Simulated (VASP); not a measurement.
Write the native input for VASP 6.6.1 that does the following.

```
Task                   : electric field gradients
Functional             : PBE
Potentials or basis    : VASP PAW PBE potentials, release 64 (Na_pv, H)
Cutoff                 : 400 eV
k mesh                 : 10 × 10 × 10
Occupations            : methfessel-paxton, width 0.05 eV
Spin                   : no spin polarisation
Dipole correction      : no
Further INCAR settings : ALGO = Normal; EDIFF = 1e-08; NBANDS = 11; ISYM = 0
```

The structure of NaH lies in POSCAR:

```
NaH
1.0
    0.0000000000      2.4400000000      2.4400000000
    2.4400000000      0.0000000000      2.4400000000
    2.4400000000      2.4400000000      0.0000000000
Na H
1 1
Direct
    0.0000000000      0.0000000000      0.0000000000
    0.5000000000      0.5000000000      0.5000000000
```

These files were run (other wordings do the same):

INCAR

```
ALGO = Normal
EDIFF = 1E-8
ENCUT = 400
GGA = PE
GGA_COMPAT = F
ISIF = 2
ISMEAR = 1
ISYM = 0
LASPH = T
LCHARG = F
LEFG = T
LREAL = F
LWAVE = F
NBANDS = 11
NELM = 120
PREC = Accurate
SIGMA = 0.05
```

KPOINTS

```
k-points
0
Gamma
  10 10 10
```

Potentials or basis: VASP PAW PBE potentials, release 64 (Na_pv, H).

Run with:

```console
$ cat potpaw_PBE.64/Na_pv/POTCAR potpaw_PBE.64/H/POTCAR > POTCAR
$ mpirun -np 1 vasp_std > vasp.out
```

It gave:

The pressure is -1.1 GPa and the band gap on the k mesh is 3.72 eV (least direct gap 4.55 eV). The largest electric field gradient by atom is under 0.05 V/Å² on every atom.

Wall time 88 s on 1 thread of AMD EPYC 7R43 64-Core Processor (Zen 3) (shared host), peak memory 0.17 GiB.
